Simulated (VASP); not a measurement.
# PtSe2 (r.ap) in VASP: single point with PBEsol

Aim: the single point of PtSe2 (r.ap) with PBEsol.

Program: VASP 6.6.1. These are calculated values, not measurements. Logs are shortened: lines on timing, memory, paths and dates and some standing lists are left out, and cuts for length are marked.

## 1. The cell of the first run

The cell holds a slab with vacuum, 9 atoms: a = 6.438 Å, b = 6.438 Å, c = 20.820 Å, α = 90.00°, β = 90.00°, γ = 120.00°.

## 2. Single point, PBEsol

File INCAR:

```
SYSTEM = PtSe2
PREC = Accurate
ENCUT = 400
EDIFF = 1E-6
ISMEAR = 0
SIGMA = 0.04
LREAL = .FALSE.
LASPH = .TRUE.
NELM = 120
ALGO = Normal
ISIF = 2
LWAVE = .FALSE.
LCHARG = .TRUE.
LDIPOL = .TRUE.
IDIPOL = 3
DIPOL = 0.5 0.5 0.416
GGA = PS
LELF = .TRUE.
LVHAR = .TRUE.
LVACPOTAV = .TRUE.
NBANDS = 43
GGA_COMPAT = .FALSE.
NELMDL = -8
```

File KPOINTS:

```
regular mesh
0
G
  6 6 1
  0 0 0
```

File POSCAR:

```
PtSe2
1.0
    5.5755241946      3.2190303946      0.0000000000
   -5.5755241946      3.2190303946      0.0000000000
    0.0000000000      0.0000000000     20.8200000000
Se Pt
6 3
Direct
    0.3333330000      0.3333330000      0.3527974894
    0.6666945745      1.0006024456      0.3527974532
   -0.0005742371      0.6666961555      0.3527972549
    0.3329225053      0.9996941825      0.4783379346
    0.6661962734      0.6671072250      0.4783384123
    0.0003353942      0.3338306220      0.4783385213
   -0.0001825500      0.0002109568      0.4155655942
    0.3331506538      0.6668762781      0.4154259167
    0.6664858207      0.3335445544      0.4156646841
```

Potentials or basis: VASP PAW PBE potentials, release 64 (Se, Pt).

Run with:

```console
cat potpaw_PBE.64/Se/POTCAR potpaw_PBE.64/Pt/POTCAR > POTCAR
mpirun -np 1 vasp_std > vasp.out
```

OUTCAR:

```text
SYSTEM = PtSe2
   PREC = Accurate
   ENCUT = 400
   EDIFF = 1E-6
   ISMEAR = 0
   LREAL = .FALSE.
   LASPH = .TRUE.
   NELM = 120
   ISIF = 2
   GGA = PS
   NELMDL = -8

 ion  position               nearest neighbor table
   1  0.333  0.333  0.353-   9 2.51   7 2.51   8 2.51
   2  0.667  0.001  0.353-   9 2.51   7 2.51   8 2.51
   3  0.999  0.667  0.353-   9 2.51   7 2.51   8 2.51
   4  0.333  1.000  0.478-   8 2.51   7 2.51   9 2.51
   5  0.666  0.667  0.478-   8 2.51   7 2.51   9 2.51
   6  0.000  0.334  0.478-   8 2.51   7 2.51   9 2.51
   7  1.000  0.000  0.416-   2 2.51   1 2.51   3 2.51   6 2.51   5 2.51   4 2.51
   8  0.333  0.667  0.415-   5 2.51   6 2.51   4 2.51   1 2.51   2 2.51   3 2.51
   9  0.666  0.334  0.416-   3 2.51   2 2.51   1 2.51   4 2.51   6 2.51   5 2.51

  LATTYP: Found a hexagonal cell.
 ALAT       =     6.4380607892
 C/A-ratio  =     3.2338930435

  Lattice vectors:

 A1 = (   5.5755241946,   3.2190303946,   0.0000000000)
 A2 = (  -5.5755241946,   3.2190303946,   0.0000000000)
 A3 = (   0.0000000000,   0.0000000000,  20.8200000000)

Analysis of symmetry for initial positions (statically):
=====================================================================
 Subroutine PRICEL returns:
 Original cell was already a primitive cell.

 Routine SETGRP: Setting up the symmetry group for a
 hexagonal supercell.

 Subroutine GETGRP returns: Found  3 space group operations
 (whereof  1 operations were pure point group operations)
 out of a pool of 24 trial point group operations.

The static configuration has the point symmetry C_1 .
 The point group associated with its full space group is C_3 .

Analysis of symmetry for dynamics (positions and initial velocities):
=====================================================================
 Subroutine PRICEL returns:
 Original cell was already a primitive cell.

 Routine SETGRP: Setting up the symmetry group for a
 hexagonal supercell.

 Subroutine GETGRP returns: Found  3 space group operations
 (whereof  1 operations were pure point group operations)
 out of a pool of 24 trial point group operations.

The dynamic configuration has the point symmetry C_1 .
 The point group associated with its full space group is C_3 .

 Subroutine INISYM returns: Found  3 space group operations
 (whereof  1 operations are pure point group operations),
 and found     1 'primitive' translations

----------------------------------------------------------------------------------------

                                     Primitive cell

  volume of cell :     747.3456

  direct lattice vectors                    reciprocal lattice vectors
     5.575524195  3.219030395  0.000000000     0.089677667  0.155326275  0.000000000
    -5.575524195  3.219030395  0.000000000    -0.089677667  0.155326275  0.000000000
     0.000000000  0.000000000 20.820000000     0.000000000  0.000000000  0.048030740

  length of vectors
     6.438060789  6.438060789 20.820000000     0.179355333  0.179355333  0.048030740

  position of ions in fractional coordinates (direct lattice)
     0.333333000  0.333333000  0.352797489
     0.666694574  0.000602446  0.352797453
     0.999425763  0.666696155  0.352797255
     0.332922505  0.999694183  0.478337935
     0.666196273  0.667107225  0.478338412
     0.000335394  0.333830622  0.478338521
     0.999817450  0.000210957  0.415565594
     0.333150654  0.666876278  0.415425917
     0.666485821  0.333544554  0.415664684

  ion indices of the primitive-cell ions
   primitive index   ion index
                 1           1
                 2           2
                 3           3
                 4           4
                 5           5
                 6           6
                 7           7
                 8           8
                 9           9

----------------------------------------------------------------------------------------

 KPOINTS: regular mesh

Automatic generation of k-mesh.
 Grid dimensions read from file:
 generate k-points for:    6    6    1

 Generating k-lattice:

  Cartesian coordinates                     Fractional coordinates (reciprocal lattice)
     0.014946278  0.025887712  0.000000000     0.166666667  0.000000000  0.000000000
    -0.014946278  0.025887712  0.000000000     0.000000000  0.166666667  0.000000000
     0.000000000  0.000000000  0.048030740     0.000000000  0.000000000  1.000000000

  Length of vectors
     0.029892556  0.029892556  0.048030740

  Shift w.r.t. Gamma in fractional coordinates (k-lattice)
     0.000000000  0.000000000  0.000000000

 Subroutine IBZKPT returns following result:
 ===========================================

 Found      8 irreducible k-points:

 Following reciprocal coordinates:
            Coordinates               Weight
  0.000000  0.000000  0.000000      1.000000
  0.166667  0.000000  0.000000      6.000000
  0.333333 -0.000000  0.000000      6.000000
  0.500000  0.000000  0.000000      3.000000
  0.166667  0.166667  0.000000      6.000000
  0.333333  0.166667  0.000000      6.000000
 -0.333333  0.500000  0.000000      6.000000
  0.333333  0.333333  0.000000      2.000000
   k-points           NKPTS =      8   k-points in BZ     NKDIM =      8   number of bands    NBANDS=     43
   number of dos      NEDOS =    301   number of ions     NIONS =      9
   total plane-waves  NPLWV = 246960
   dimension x,y,z NGX =    42 NGY =   42 NGZ =  140
   dimension x,y,z NGXF=    84 NGYF=   84 NGZF=  280
   ions per type =               6   3
   NGX,Y,Z   is equivalent  to a cutoff of  10.85, 10.85, 11.18 a.u.
   NGXF,Y,Z  is equivalent  to a cutoff of  21.69, 21.69, 22.36 a.u.
 SYSTEM =  PtSe2
   PREC   = accura    normal or accurate (medium, high low for compatibility)
   ISTART =      0    job   : 0-new  1-cont  2-samecut
   ICHARG =      2    charge: 1-file 2-atom 10-const
   ISPIN  =      1    spin polarized calculation?
   LNONCOLLINEAR =      F non collinear calculations
   LSORBIT =      F    spin-orbit coupling
   LASPH  =      T    aspherical Exc in radial PAW
   ENCUT  =  400.0 eV  29.40 Ry    5.42 a.u.  10.50 10.50 33.95*2*pi/ulx,y,z
   NELM   =    120;   NELMIN=  2; NELMDL= -8     # of ELM steps
   EDIFF  = 0.1E-05   stopping-criterion for ELM
   LREAL  =      F    real-space projection
   EDIFFG = 0.1E-04   stopping-criterion for IOM
   NSW    =      0    number of steps for IOM
   IBRION =     -1    ionic relax: 0-MD 1-quasi-New 2-CG
   NFREE  =      0    steps in history (QN), initial steepest desc. (CG)
   ISIF   =      2    stress and relaxation
   ISYM   =      2    0-nonsym 1-usesym 2-fastsym
   POTIM  = 0.5000    time-step for ionic-motion
   TEBEG  =    0.0;   TEEND  =   0.0 temperature during run
   PSTRESS=    0.0 pullay stress
   NELECT =      66.0000    total number of electrons
   NUPDOWN=      -1.0000    fix difference up-down
   EMIN   =  10.00;   EMAX   =-10.00  energy-range for DOS
   EFERMI =   0.00;   METHOD = LEGACY
   ISMEAR =     0;   SIGMA  =   0.04  broadening in eV -4-tet -1-fermi 0-gaus
   EFERMI_NEDOS =   21; number of points for ismear=-14 and -15
   IALGO  =     38    algorithm
   IMIX   =      4    mixing-type and parameters
     AMIX     =   0.40;   BMIX     =  1.00
     AMIX_MAG =   1.60;   BMIX_MAG =  1.00
  volume/ion in A,a.u.               =      83.04       560.37
  Fermi-wavevector in a.u.,A,eV,Ry     =   0.729036  1.377678  7.231408  0.531493
  Thomas-Fermi vector in A             =   1.820658
   LORBIT       =      0    0 simple, 1 ext, 2 COOP (PROOUT), +10 PAW based schemes
   GGA     = PS    functional components
   LHFCALC =     F    Hartree Fock is set to
   AEXX    =    0.0000 exact exchange contribution
   IVDW    =     0    specifies the selected vdW correction
   LEPSILON=     F    determine dielectric tensor
   LRPA    =     F    only Hartree local field effects (RPA)
 non-spin polarized calculation
 Gauss-broadening in eV      SIGMA  =   0.04
  energy-cutoff  :      400.00
  volume of cell :      747.35
 maximum number of plane-waves:     13620
 NGX is ok and might be reduce to    42
   NGX = 21   NGY = 21   NGZ = 67

 dipolmoment           0.000000      0.000000      0.000000 electrons x Angstroem

 number of electron      65.9999995 magnetization

 dipolmoment           0.000000      0.000000     -0.000021 electrons x Angstroem

 Free energy of the ion-electron system (eV)
  ---------------------------------------------------
  ext. energy  EPLUGINS =         0.00000000
  ---------------------------------------------------
  free energy    TOTEN  =       -47.32313678 eV

  energy without entropy =      -47.32313678  energy(sigma->0) =      -47.32313678

 E-fermi :  -2.8587     XC(G=0):  -3.2433

 val. band max:       -3.0389805126   @ k =   0.1667   0.0000   0.0000
 cond. band min:      -1.5926381732   @ k =   0.3333   0.1667   0.0000
 fundamental gap:      1.4463423394
 Fermi energy:        -2.8587306752

 k-point     1 :       0.0000    0.0000    0.0000
  band No.  band energies     occupation
      1     -17.1172      2.00000
      2     -15.4235      2.00000
      3     -15.4235      2.00000
      4     -15.4221      2.00000
      5     -15.4220      2.00000
      6     -15.2739      2.00000
[... 35 lines left out ...]
     42       2.5664      0.00000
     43       2.7239      0.00000

 k-point     2 :       0.1667    0.0000    0.0000
  band No.  band energies     occupation
      1     -17.0166      2.00000
      2     -15.5414      2.00000
      3     -15.4788      2.00000
      4     -15.4312      2.00000
      5     -15.4039      2.00000
      6     -15.2812      2.00000
[... 35 lines left out ...]
     42       2.8054      0.00000
     43       2.9003      0.00000

 k-point     3 :       0.3333   -0.0000    0.0000
  band No.  band energies     occupation
      1     -16.7317      2.00000
      2     -15.8729      2.00000
      3     -15.5815      2.00000
      4     -15.4337      2.00000
      5     -15.3733      2.00000
      6     -15.3031      2.00000
[... 35 lines left out ...]
     42       2.8618      0.00000
     43       3.0749      0.00000

 k-point     4 :       0.5000    0.0000    0.0000
  band No.  band energies     occupation
      1     -16.3171      2.00000
      2     -16.3161      2.00000
      3     -15.6275      2.00000
      4     -15.4341      2.00000
      5     -15.3366      2.00000
      6     -15.3363      2.00000
[... 35 lines left out ...]
     42       3.2421      0.00000
     43       3.2429      0.00000

 k-point     5 :       0.1667    0.1667    0.0000
  band No.  band energies     occupation
      1     -16.8240      2.00000
      2     -15.6722      2.00000
      3     -15.6717      2.00000
      4     -15.3993      2.00000
      5     -15.3992      2.00000
      6     -15.2959      2.00000
[... 35 lines left out ...]
     42       2.5231      0.00000
     43       2.7421      0.00000

 k-point     6 :       0.3333    0.1667    0.0000
  band No.  band energies     occupation
      1     -16.4745      2.00000
      2     -16.0481      2.00000
      3     -15.7683      2.00000
      4     -15.3984      2.00000
      5     -15.3609      2.00000
      6     -15.3241      2.00000
[... 35 lines left out ...]
     42       2.6277      0.00000
     43       3.0683      0.00000

 k-point     7 :      -0.3333    0.5000    0.0000
  band No.  band energies     occupation
      1     -16.4745      2.00000
      2     -16.0481      2.00000
      3     -15.7683      2.00000
      4     -15.3984      2.00000
      5     -15.3609      2.00000
      6     -15.3241      2.00000
[... 35 lines left out ...]
     42       2.6277      0.00000
     43       3.0683      0.00000

 k-point     8 :       0.3333    0.3333    0.0000
  band No.  band energies     occupation
      1     -16.1165      2.00000
      2     -16.1155      2.00000
      3     -16.1149      2.00000
      4     -15.3571      2.00000
      5     -15.3569      2.00000
      6     -15.3567      2.00000
[... 35 lines left out ...]
     42       1.9133      0.00000
     43       3.5136      0.00000

------------------------ aborting loop because EDIFF is reached ----------------------------------------

  FORCE on cell =-STRESS in cart. coord.  units (eV):
  Direction    XX          YY          ZZ          XY          YZ          ZX
  --------------------------------------------------------------------------------------
  -------------------------------------------------------------------------------------
  Total       -2.5229298     -2.5229298     -1.9683004      0.0000002      0.0000000      0.0000000
  in kB       -5.4087168     -5.4087168     -4.2196891      0.0000003      0.0000000      0.0000000
  external PRESSURE =      -5.0123742 kB  Pullay stress =       0.0000000 kB

 VOLUME and BASIS-vectors are now :
 -----------------------------------------------------------------------------
  energy-cutoff  :      400.00
  volume of cell :      747.35
      direct lattice vectors                 reciprocal lattice vectors
     5.575524195  3.219030395  0.000000000     0.089677667  0.155326275  0.000000000
    -5.575524195  3.219030395  0.000000000    -0.089677667  0.155326275  0.000000000
     0.000000000  0.000000000 20.820000000     0.000000000  0.000000000  0.048030740

 POSITION                                       TOTAL-FORCE (eV/Angst)
 -----------------------------------------------------------------------------------
      0.00000      2.14602      7.34524        -0.003659     -0.000653      0.237395
      3.71381      2.14805      7.34524         0.002395     -0.002842      0.237395
      1.85514      5.36330      7.34524         0.001264      0.003495      0.237395
     -3.71760      4.28973      9.95900        -0.006617      0.010432     -0.242464
     -0.00508      4.29194      9.95901         0.012343      0.000514     -0.242464
     -1.85941      1.07569      9.95901        -0.005726     -0.010947     -0.242464
      5.57333      3.21912      8.65208         0.000000     -0.000000      0.002940
     -1.86070      3.21912      8.64917        -0.000000     -0.000000      0.008985
      1.85632      3.21913      8.65414        -0.000000     -0.000000      0.003282
 -----------------------------------------------------------------------------------
    total drift:                               -0.012987     -0.001172     -0.000053

  FREE ENERGIE OF THE ION-ELECTRON SYSTEM (eV)
  ---------------------------------------------------
  free  energy   TOTEN  =       -47.3231367842 eV

  energy  without entropy=      -47.3231367842  energy(sigma->0) =      -47.32313678

 vacuum level on the upper side and lower side of the slab         2.695         2.695
```

Wall time 11 min (1 thread of AMD EPYC 7R43 (Zen 3), shared host); peak memory 0.52 GiB.

Results:

```
Free energy            : -47.3231 eV
Largest force          : 0.243 eV/Å
Band gap on the k mesh : 1.45 eV
```

Forces on the atoms (eV/Å):
```
Se  -0.004 -0.001  0.237
Se   0.002 -0.003  0.237
Se   0.001  0.003  0.237
Se  -0.007  0.010 -0.242
Se   0.012  0.001 -0.242
Se  -0.006 -0.011 -0.242
Pt   0.000  0.000  0.003
Pt   0.000  0.000  0.009
Pt   0.000  0.000  0.003
```

Caveat: the PAW data sets were made with another functional, which shifts forces and pressure a little; spin-orbit coupling is left out, which moves the levels of the heavy elements.
